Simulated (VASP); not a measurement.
A run of VASP 6.6.1:

Contents of INCAR:

```
  ALGO = Normal
  EDIFF = 1E-6
  ENCUT = 600
  GGA = PE
  GGA_COMPAT = False
  ISIF = 2
  ISMEAR = 0
  LASPH = True
  LCHARG = True
  LELF = True
  LREAL = False
  LVHAR = True
  LWAVE = False
  NBANDS = 17
  NELM = 120
  PREC = Accurate
  SIGMA = 0.1
```

KPOINTS

```
k-points
0
Gamma
  6 6 4
```

File POSCAR:

```
Al4O
1.0
    4.2160283300      0.0000000000      0.0000000000
   -2.1080141700      3.6511876400      0.0000000000
    0.0000000000      0.0000000000      5.6174437200
Al O
4 1
Direct
    0.5000000000      0.0000000000      0.5000000000
    0.0000000000      0.5000000000      0.5000000000
    0.5000000000      0.5000000000      0.5000000000
    0.0000000000      0.0000000000      0.5000000000
    0.0000000000      0.0000000000      0.0000000000
```

Potentials or basis: VASP PAW PBE potentials, release 64 (Al, O).

Launch:

```console
$ cat potpaw_PBE.64/Al/POTCAR potpaw_PBE.64/O/POTCAR > POTCAR
$ mpirun -np 1 vasp_std > vasp.out
```

Hardware: 1 thread of Intel Xeon 8481C (shared host).

Task: Estimate the wall time of this run.

Result: Run time: 25 s on 1 thread of Intel Xeon 8481C, on a shared host, peak memory 0.23 GiB. Counts: scf iterations 15, k points 21.
